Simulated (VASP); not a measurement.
A run of VASP 6.6.1 is set up as follows.

INCAR

```
SYSTEM = Hf
PREC = Accurate ; ENCUT = 520
EDIFF = 1E-8 ; ISMEAR = -1
SIGMA = 0.05 ; LREAL = .FALSE.
LASPH = .TRUE. ; NELM = 100
ALGO = Normal ; ISIF = 2
LWAVE = .FALSE. ; LCHARG = .FALSE.
GGA = PS ; LEFG = .TRUE.
NBANDS = 17
```

Contents of KPOINTS:

```
regular mesh
0
G
  13 13 7
  0 0 0
```

POSCAR

```
Hf
1.0
    3.1966985242     -0.0479504779     -0.0479504779
   -1.6398755940      2.7923973691     -0.0175510930
   -0.0758670000     -0.0758670000      5.0578000000
Hf
2
Direct
    0.3333333333      0.6666666667      0.2500000000
    0.6666666667      0.3333333333      0.7500000000
```

Potentials or basis: VASP PAW PBE potentials, release 64 (Hf_pv).

Launch:

```console
$ cat potpaw_PBE.64/Hf_pv/POTCAR > POTCAR
$ mpirun -np 1 vasp_std > vasp.out
```

(1) What does it give for the band gap on the k mesh?

(2) Estimate the pressure.

(3) Estimate the largest force.

## Answers

(1) zero (bands 10 and 11 overlap by 1.35 eV).

(2) -4.1 GPa.

(3) 0.082 eV/Å.

Caveat: the cell differs from its parent crystal (equal xy, yz and zx shear strains of -3 %); the cell stands under tension; without QUAD_EFG the Cq values of the log hold for a quadrupole moment of 1 mb, not for the nuclei; the PAW data sets were made with another functional, which shifts forces and pressure a little; spin-orbit coupling is left out, which moves the levels of the heavy elements.

Cost: the VASP run behind this (2 atoms in its input) took 8.7 min on one MPI rank of Intel Xeon (Emerald Rapids). The host was shared with other jobs.
